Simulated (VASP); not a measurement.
# Si7Ge (P-43m) in VASP: a series of runs

Runs on Si7Ge. Level: LDA. Tasks: single point.

Program: VASP 6.6.1. These are calculated values, not measurements. Logs are shortened: lines on timing, memory, paths and dates and some standing lists are left out, and cuts for length are marked.

## 1. The cell of the first run

The structure is cubic, space group P-43m (No. 215). The conventional cell has a = 5.465 Å, b = 5.465 Å, c = 5.465 Å, α = 90.00°, β = 90.00°, γ = 90.00°. Within 3.1 Å of Si (site symmetry 3m) lie 3 Si at 2.36 Å and 1 Ge at 2.39 Å. Si (site symmetry -42m) has 4 Si at 2.36 Å within 3.1 Å. Ge (site symmetry -43m) has 4 Si at 2.39 Å within 3.2 Å.

## 2. Single point, LDA

The input, INCAR:

```
PREC = Accurate
ENCUT = 500
EDIFF = 1E-6
ISMEAR = 0
SIGMA = 0.1
LREAL = F
LASPH = T
NELM = 120
ALGO = Normal
ISIF = 2
LWAVE = F
LCHARG = F
GGA = CA
NBANDS = 31
GGA_COMPAT = F
```

The input, KPOINTS:

```
regular mesh
0
Gamma
  4 4 4
```

The input, POSCAR:

```
Si7Ge
1.0
    5.4653950700      0.0000000000      0.0000000000
    0.0000000000      5.4653950700      0.0000000000
    0.0000000000      0.0000000000      5.4653950700
Si Ge
7 1
Direct
    0.2526152100      0.2526152100      0.2526152100
    0.0000000000      0.5000000000      0.5000000000
    0.5000000000      0.5000000000      0.0000000000
    0.5000000000      0.0000000000      0.5000000000
    0.7473847900      0.2526152100      0.7473847900
    0.7473847900      0.7473847900      0.2526152100
    0.2526152100      0.7473847900      0.7473847900
    0.0000000000      0.0000000000      0.0000000000
```

Potentials or basis: VASP PAW LDA potentials, release 64 (Si, Ge_d).

Launch:

```sh
cat potpaw_LDA.64/Si/POTCAR potpaw_LDA.64/Ge_d/POTCAR > POTCAR
mpirun -np 1 vasp_std > vasp.out
```

OUTCAR:

```text
PREC = Accurate
   ENCUT = 500
   EDIFF = 1E-6
   ISMEAR = 0
   LREAL = F
   LASPH = T
   NELM = 120
   ISIF = 2
   GGA = CA

 ion  position               nearest neighbor table
   1  0.253  0.253  0.253-   2 2.36   3 2.36   4 2.36   8 2.39
   2  0.000  0.500  0.500-   1 2.36   5 2.36   6 2.36   7 2.36
   3  0.500  0.500  0.000-   1 2.36   5 2.36   6 2.36   7 2.36
   4  0.500  0.000  0.500-   1 2.36   5 2.36   6 2.36   7 2.36
   5  0.747  0.253  0.747-   2 2.36   3 2.36   4 2.36   8 2.39
   6  0.747  0.747  0.253-   2 2.36   3 2.36   4 2.36   8 2.39
   7  0.253  0.747  0.747-   2 2.36   3 2.36   4 2.36   8 2.39
   8  0.000  0.000  0.000-   1 2.39   5 2.39   6 2.39   7 2.39

  LATTYP: Found a simple cubic cell.
 ALAT       =     5.4653950700

  Lattice vectors:

 A1 = (   5.4653950700,   0.0000000000,   0.0000000000)
 A2 = (   0.0000000000,   5.4653950700,   0.0000000000)
 A3 = (   0.0000000000,   0.0000000000,   5.4653950700)

Analysis of symmetry for initial positions (statically):
=====================================================================
 Subroutine PRICEL returns:
 Original cell was already a primitive cell.

 Routine SETGRP: Setting up the symmetry group for a
 simple cubic supercell.

 Subroutine GETGRP returns: Found 24 space group operations
 (whereof 24 operations were pure point group operations)
 out of a pool of 48 trial point group operations.

The static configuration has the point symmetry T_d .

Analysis of symmetry for dynamics (positions and initial velocities):
=====================================================================
 Subroutine PRICEL returns:
 Original cell was already a primitive cell.

 Routine SETGRP: Setting up the symmetry group for a
 simple cubic supercell.

 Subroutine GETGRP returns: Found 24 space group operations
 (whereof 24 operations were pure point group operations)
 out of a pool of 48 trial point group operations.

The dynamic configuration has the point symmetry T_d .

 Subroutine INISYM returns: Found 24 space group operations
 (whereof 24 operations are pure point group operations),
 and found     1 'primitive' translations

----------------------------------------------------------------------------------------

                                     Primitive cell

  volume of cell :     163.2543

  direct lattice vectors                    reciprocal lattice vectors
     5.465395070  0.000000000  0.000000000     0.182969390  0.000000000  0.000000000
     0.000000000  5.465395070  0.000000000     0.000000000  0.182969390  0.000000000
     0.000000000  0.000000000  5.465395070     0.000000000  0.000000000  0.182969390

  length of vectors
     5.465395070  5.465395070  5.465395070     0.182969390  0.182969390  0.182969390

  position of ions in fractional coordinates (direct lattice)
     0.252615210  0.252615210  0.252615210
     0.000000000  0.500000000  0.500000000
     0.500000000  0.500000000  0.000000000
     0.500000000  0.000000000  0.500000000
     0.747384790  0.252615210  0.747384790
     0.747384790  0.747384790  0.252615210
     0.252615210  0.747384790  0.747384790
     0.000000000  0.000000000  0.000000000

  ion indices of the primitive-cell ions
   primitive index   ion index
                 1           1
                 2           2
                 3           3
                 4           4
                 5           5
                 6           6
                 7           7
                 8           8

----------------------------------------------------------------------------------------

 KPOINTS: regular mesh

Automatic generation of k-mesh.
 Grid dimensions read from file:
 generate k-points for:    4    4    4

 Generating k-lattice:

  Cartesian coordinates                     Fractional coordinates (reciprocal lattice)
     0.045742347  0.000000000  0.000000000     0.250000000  0.000000000  0.000000000
     0.000000000  0.045742347  0.000000000     0.000000000  0.250000000  0.000000000
     0.000000000  0.000000000  0.045742347     0.000000000  0.000000000  0.250000000

  Length of vectors
     0.045742347  0.045742347  0.045742347

  Shift w.r.t. Gamma in fractional coordinates (k-lattice)
     0.000000000  0.000000000  0.000000000

 Subroutine IBZKPT returns following result:
 ===========================================

 Found     10 irreducible k-points:

 Following reciprocal coordinates:
            Coordinates               Weight
  0.000000  0.000000  0.000000      1.000000
  0.250000  0.000000  0.000000      6.000000
  0.500000  0.000000  0.000000      3.000000
  0.250000  0.250000  0.000000     12.000000
  0.500000  0.250000  0.000000     12.000000
  0.500000  0.500000  0.000000      3.000000
  0.250000  0.250000  0.250000      8.000000
  0.500000  0.250000  0.250000     12.000000
  0.500000  0.500000  0.250000      6.000000
  0.500000  0.500000  0.500000      1.000000
   k-points           NKPTS =     10   k-points in BZ     NKDIM =     10   number of bands    NBANDS=     31
   number of dos      NEDOS =    301   number of ions     NIONS =      8
   total plane-waves  NPLWV =  64000
   dimension x,y,z NGX =    40 NGY =   40 NGZ =   40
   dimension x,y,z NGXF=    80 NGYF=   80 NGZF=   80
   ions per type =               7   1
   NGX,Y,Z   is equivalent  to a cutoff of  12.17, 12.17, 12.17 a.u.
   NGXF,Y,Z  is equivalent  to a cutoff of  24.33, 24.33, 24.33 a.u.
 SYSTEM =  unknown system
   PREC   = accura    normal or accurate (medium, high low for compatibility)
   ISTART =      0    job   : 0-new  1-cont  2-samecut
   ICHARG =      2    charge: 1-file 2-atom 10-const
   ISPIN  =      1    spin polarized calculation?
   LNONCOLLINEAR =      F non collinear calculations
   LSORBIT =      F    spin-orbit coupling
   LASPH  =      T    aspherical Exc in radial PAW
   ENCUT  =  500.0 eV  36.75 Ry    6.06 a.u.   9.96  9.96  9.96*2*pi/ulx,y,z
   NELM   =    120;   NELMIN=  2; NELMDL= -5     # of ELM steps
   EDIFF  = 0.1E-05   stopping-criterion for ELM
   LREAL  =      F    real-space projection
   EDIFFG = 0.1E-04   stopping-criterion for IOM
   NSW    =      0    number of steps for IOM
   IBRION =     -1    ionic relax: 0-MD 1-quasi-New 2-CG
   NFREE  =      0    steps in history (QN), initial steepest desc. (CG)
   ISIF   =      2    stress and relaxation
   ISYM   =      2    0-nonsym 1-usesym 2-fastsym
   POTIM  = 0.5000    time-step for ionic-motion
   TEBEG  =    0.0;   TEEND  =   0.0 temperature during run
   PSTRESS=    0.0 pullay stress
   NELECT =      42.0000    total number of electrons
   NUPDOWN=      -1.0000    fix difference up-down
   EMIN   =  10.00;   EMAX   =-10.00  energy-range for DOS
   EFERMI =   0.00;   METHOD = LEGACY
   ISMEAR =     0;   SIGMA  =   0.10  broadening in eV -4-tet -1-fermi 0-gaus
   EFERMI_NEDOS =   21; number of points for ismear=-14 and -15
   IALGO  =     38    algorithm
   IMIX   =      4    mixing-type and parameters
     AMIX     =   0.40;   BMIX     =  1.00
     AMIX_MAG =   1.60;   BMIX_MAG =  1.00
  volume/ion in A,a.u.               =      20.41       137.71
  Fermi-wavevector in a.u.,A,eV,Ry     =   1.041205  1.967593 14.750191  1.084108
  Thomas-Fermi vector in A             =   2.175816
   LORBIT       =      0    0 simple, 1 ext, 2 COOP (PROOUT), +10 PAW based schemes
   GGA     = CA    functional components
   LHFCALC =     F    Hartree Fock is set to
   AEXX    =    0.0000 exact exchange contribution
   IVDW    =     0    specifies the selected vdW correction
   LEPSILON=     F    determine dielectric tensor
   LRPA    =     F    only Hartree local field effects (RPA)
 non-spin polarized calculation
 Gauss-broadening in eV      SIGMA  =   0.10
  energy-cutoff  :      500.00
  volume of cell :      163.25
 maximum number of plane-waves:      4224
 NGX is ok and might be reduce to    40

 number of electron      42.0000000 magnetization

 Free energy of the ion-electron system (eV)
  ---------------------------------------------------
  ext. energy  EPLUGINS =         0.00000000
  ---------------------------------------------------
  free energy    TOTEN  =       -46.84340260 eV

  energy without entropy =      -46.84303803  energy(sigma->0) =      -46.84322031

 E-fermi :   5.7472     XC(G=0):  -9.6906

 val. band max:        5.5860707319   @ k =   0.0000   0.0000   0.0000
 cond. band min:       5.8761193648   @ k =   0.0000   0.0000   0.0000
 fundamental gap:      0.2900486328
 Fermi energy:         5.7471514425

 k-point     1 :       0.0000    0.0000    0.0000
  band No.  band energies     occupation
      1     -18.6947      2.00000
      2     -18.6947      2.00000
      3     -18.6947      2.00000
      4     -18.6689      2.00000
      5     -18.6689      2.00000
      6      -6.4665      2.00000
[... 23 lines left out ...]
     30       8.1234      0.00000
     31       8.3361      0.00000

 k-point     2 :       0.2500    0.0000    0.0000
  band No.  band energies     occupation
      1     -18.6947      2.00000
      2     -18.6947      2.00000
      3     -18.6946      2.00000
      4     -18.6688      2.00000
      5     -18.6688      2.00000
      6      -6.1992      2.00000
[... 23 lines left out ...]
     30       9.2694      0.00000
     31       9.5283      0.00000

 k-point     3 :       0.5000    0.0000    0.0000
  band No.  band energies     occupation
      1     -18.6947      2.00000
      2     -18.6947      2.00000
      3     -18.6947      2.00000
      4     -18.6688      2.00000
      5     -18.6687      2.00000
      6      -5.5044      2.00000
[... 227 lines left out ...]
     30       9.3475      0.00000
     31       9.4891      0.00000

 k-point    10 :       0.5000    0.5000    0.5000
  band No.  band energies     occupation
      1     -18.6948      2.00000
      2     -18.6948      2.00000
      3     -18.6948      2.00000
      4     -18.6687      2.00000
      5     -18.6687      2.00000
      6      -4.5260      2.00000
[... 23 lines left out ...]
     30       8.9485      0.00000
     31       8.9485      0.00000

------------------------ aborting loop because EDIFF is reached ----------------------------------------

  FORCE on cell =-STRESS in cart. coord.  units (eV):
  Direction    XX          YY          ZZ          XY          YZ          ZX
  --------------------------------------------------------------------------------------
  -------------------------------------------------------------------------------------
  Total       -1.9813841     -1.9813841     -1.9813841      0.0000000      0.0000000      0.0000000
  in kB      -19.4452963    -19.4452963    -19.4452963      0.0000000      0.0000000      0.0000000
  external PRESSURE =     -19.4452963 kB  Pullay stress =       0.0000000 kB

 VOLUME and BASIS-vectors are now :
 -----------------------------------------------------------------------------
  energy-cutoff  :      500.00
  volume of cell :      163.25
      direct lattice vectors                 reciprocal lattice vectors
     5.465395070  0.000000000  0.000000000     0.182969390  0.000000000  0.000000000
     0.000000000  5.465395070  0.000000000     0.000000000  0.182969390  0.000000000
     0.000000000  0.000000000  5.465395070     0.000000000  0.000000000  0.182969390

 POSITION                                       TOTAL-FORCE (eV/Angst)
 -----------------------------------------------------------------------------------
      1.38064      1.38064      1.38064        -0.013664     -0.013664     -0.013664
      0.00000      2.73270      2.73270        -0.000000     -0.000000     -0.000000
      2.73270      2.73270      0.00000        -0.000000     -0.000000      0.000000
      2.73270      0.00000      2.73270        -0.000000     -0.000000     -0.000000
      4.08475      1.38064      4.08475         0.013664     -0.013664      0.013664
      4.08475      4.08475      1.38064         0.013664      0.013664     -0.013664
      1.38064      4.08475      4.08475        -0.013664      0.013664      0.013664
      0.00000      0.00000      0.00000        -0.000000      0.000000     -0.000000
 -----------------------------------------------------------------------------------
    total drift:                               -0.000000     -0.000000     -0.000000

  FREE ENERGIE OF THE ION-ELECTRON SYSTEM (eV)
  ---------------------------------------------------
  free  energy   TOTEN  =       -46.8434025956 eV

  energy  without entropy=      -46.8430380263  energy(sigma->0) =      -46.84322031
```

Wall time 38 s (1 thread of Intel Xeon (Emerald Rapids), shared host); peak memory 0.21 GiB.

What came out:

```
Free energy            : -46.8434 eV
Pressure               : -1.9 GPa
Largest force          : 0.024 eV/Å
Band gap on the k mesh : 0.29 eV
```

Forces in eV/Å, atoms in the order of the input:
```
Si  -0.014 -0.014 -0.014
Si   0.000  0.000  0.000
Si   0.000  0.000  0.000
Si   0.000  0.000  0.000
Si   0.014 -0.014  0.014
Si   0.014  0.014 -0.014
Si  -0.014  0.014  0.014
Ge   0.000  0.000  0.000
```

## 3. Single point, LDA

This run uses another cell than the first one, of 19.96 Å³/atom.

The input, INCAR:

```
SYSTEM = Si7Ge
  ALGO = Normal
  EDIFF = 1E-6
  ENCUT = 500
  GGA = CA
  GGA_COMPAT = .False.
  ISIF = 2
  ISMEAR = 0
  LASPH = .True.
  LCHARG = .False.
  LREAL = .False.
  LWAVE = .False.
  NBANDS = 31
  NELM = 120
  PREC = Accurate
  SIGMA = 0.02
```

The input, KPOINTS:

```
k-points
0
Gamma
  8 8 8
  0 0 0
```

The input, POSCAR:

```
Si7Ge
1.0
    5.4249226322      0.0000000000      0.0000000000
    0.0000000000      5.4249226322      0.0000000000
    0.0000000000      0.0000000000      5.4249226322
Si Ge
7 1
Direct
    0.2524110154      0.2524110154      0.2524110154
    0.0000000000      0.5000000000      0.5000000000
    0.5000000000      0.5000000000      0.0000000000
    0.5000000000      0.0000000000      0.5000000000
    0.7475889846      0.2524110154      0.7475889846
    0.7475889846      0.7475889846      0.2524110154
    0.2524110154      0.7475889846      0.7475889846
    0.0000000000      0.0000000000      0.0000000000
```

Potentials or basis: VASP PAW LDA potentials, release 64 (Si, Ge_d).

Launch:

```sh
cat potpaw_LDA.64/Si/POTCAR potpaw_LDA.64/Ge_d/POTCAR > POTCAR
mpirun -np 1 vasp_std > vasp.out
```

OUTCAR:

```text
SYSTEM = Si7Ge
   EDIFF = 1E-6
   ENCUT = 500
   GGA = CA
   ISIF = 2
   ISMEAR = 0
   LASPH = .True.
   LREAL = .False.
   NELM = 120
   PREC = Accurate

 ion  position               nearest neighbor table
   1  0.252  0.252  0.252-   2 2.34   3 2.34   4 2.34   8 2.37
   2  0.000  0.500  0.500-   1 2.34   5 2.34   6 2.34   7 2.34
   3  0.500  0.500  0.000-   1 2.34   5 2.34   6 2.34   7 2.34
   4  0.500  0.000  0.500-   1 2.34   5 2.34   6 2.34   7 2.34
   5  0.748  0.252  0.748-   2 2.34   3 2.34   4 2.34   8 2.37
   6  0.748  0.748  0.252-   2 2.34   3 2.34   4 2.34   8 2.37
[... 1030 lines left out ...]
  Total        0.0506676      0.0506676      0.0506676      0.0000000      0.0000000     -0.0000000
  in kB        0.5084640      0.5084640      0.5084640      0.0000000      0.0000000     -0.0000000
  external PRESSURE =       0.5084640 kB  Pullay stress =       0.0000000 kB

 VOLUME and BASIS-vectors are now :
 -----------------------------------------------------------------------------
  energy-cutoff  :      500.00
  volume of cell :      159.65
      direct lattice vectors                 reciprocal lattice vectors
     5.424922632  0.000000000  0.000000000     0.184334426  0.000000000  0.000000000
     0.000000000  5.424922632  0.000000000     0.000000000  0.184334426  0.000000000
     0.000000000  0.000000000  5.424922632     0.000000000  0.000000000  0.184334426

 POSITION                                       TOTAL-FORCE (eV/Angst)
 -----------------------------------------------------------------------------------
      1.36931      1.36931      1.36931         0.002867      0.002867      0.002867
      0.00000      2.71246      2.71246         0.000000      0.000000      0.000000
      2.71246      2.71246      0.00000         0.000000      0.000000      0.000000
      2.71246      0.00000      2.71246         0.000000      0.000000      0.000000
      4.05561      1.36931      4.05561        -0.002867      0.002867     -0.002867
      4.05561      4.05561      1.36931        -0.002867     -0.002867      0.002867
      1.36931      4.05561      4.05561         0.002867     -0.002867     -0.002867
      0.00000      0.00000      0.00000         0.000000      0.000000      0.000000
 -----------------------------------------------------------------------------------
    total drift:                               -0.000000     -0.000000     -0.000000

  FREE ENERGIE OF THE ION-ELECTRON SYSTEM (eV)
  ---------------------------------------------------
  free  energy   TOTEN  =       -46.8888839880 eV

  energy  without entropy=      -46.8888839880  energy(sigma->0) =      -46.88888399
```

OSZICAR:

```text
N       E                     dE             d eps       ncg     rms          rms(c)
DAV:   1     0.218500468966E+03    0.21850E+03   -0.17091E+04  2810   0.168E+03
DAV:   2    -0.143585086269E+02   -0.23286E+03   -0.21847E+03  2399   0.478E+02
DAV:   3    -0.464489991437E+02   -0.32090E+02   -0.31555E+02  2641   0.101E+02
DAV:   4    -0.478953827701E+02   -0.14464E+01   -0.14442E+01  2738   0.245E+01
DAV:   5    -0.479315640328E+02   -0.36181E-01   -0.36176E-01  2822   0.384E+00    0.985E+00
DAV:   6    -0.472134941980E+02    0.71807E+00   -0.36116E-01  2513   0.244E+00    0.587E+00
DAV:   7    -0.468876171472E+02    0.32588E+00   -0.67763E-01  2461   0.310E+00    0.437E-01
DAV:   8    -0.468886242025E+02   -0.10071E-02   -0.51571E-02  2733   0.158E+00    0.194E-01
DAV:   9    -0.468888519724E+02   -0.22777E-03   -0.24634E-03  2736   0.308E-01    0.116E-01
DAV:  10    -0.468888962090E+02   -0.44237E-04   -0.40839E-04  2499   0.886E-02    0.491E-02
DAV:  11    -0.468888859773E+02    0.10232E-04   -0.35275E-05  2710   0.306E-02    0.833E-03
DAV:  12    -0.468888839877E+02    0.19896E-05   -0.64868E-06  2593   0.121E-02    0.429E-03
DAV:  13    -0.468888839880E+02   -0.27694E-09   -0.38210E-07  1589   0.351E-03
   1 F= -.46888884E+02 E0= -.46888884E+02  d E =-.176768E-19
```

Run time: 1.8 min. Hardware: 1 thread of Intel Xeon (Emerald Rapids), shared host; peak memory 0.28 GiB.

Results:

- Free energy: -46.8889 eV
- Pressure: 0.1 GPa
- Largest force: 0.005 eV/Å
- Band gap on the k mesh: 0.26 eV

Forces in eV/Å, atoms in the order of the input:
```
Si   0.003  0.003  0.003
Si   0.000  0.000  0.000
Si   0.000  0.000  0.000
Si   0.000  0.000  0.000
Si  -0.003  0.003 -0.003
Si  -0.003 -0.003  0.003
Si   0.003 -0.003 -0.003
Ge   0.000  0.000  0.000
```
